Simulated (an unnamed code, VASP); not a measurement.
I: VASP beside the unnamed code

```xyz
1
Lattice="-2.0564 2.0564 2.0564 2.0564 -2.0564 2.0564 2.0564 2.0564 -2.0564" Properties=species:S:1:pos:R:3 pbc="T T T"
I     0.0000    0.0000    0.0000
```

Change from the starting cell: volume scaled by 0.97.

Alike in both runs: task single point; functional PBE; k mesh 14 × 14 × 14; occupations fermi-dirac, width 0.03 eV; no spin polarisation.

```csv
,VASP,unnamed code
version,VASP 6.6.1,unnamed code
potentials or method,"VASP PAW PBE potentials, release 64 (I), cutoff 520 eV","all-electron LAPW, scalar-relativistic"
```

|  | VASP | unnamed code | unnamed code less VASP |
| --- | --- | --- | --- |
| pressure (GPa) | 0.7 | 0.8 | +0.05 |

The unnamed code ran all-electron here, and VASP with PAW potentials.

Spin-orbit coupling is off throughout.

Time and hardware:

- unnamed code: 5.9 s of wall time on 1 thread of an Arm Neoverse V2, started by `dft run input.yaml --threads 1 --pin off --max-ram 2048MiB --backend cpu --events-out ev --progress --plain --runs-dir out`.

Each run was timed once on a host shared with other jobs, which can slow it. A time includes anything else that the run computed. The unnamed code was a development build.
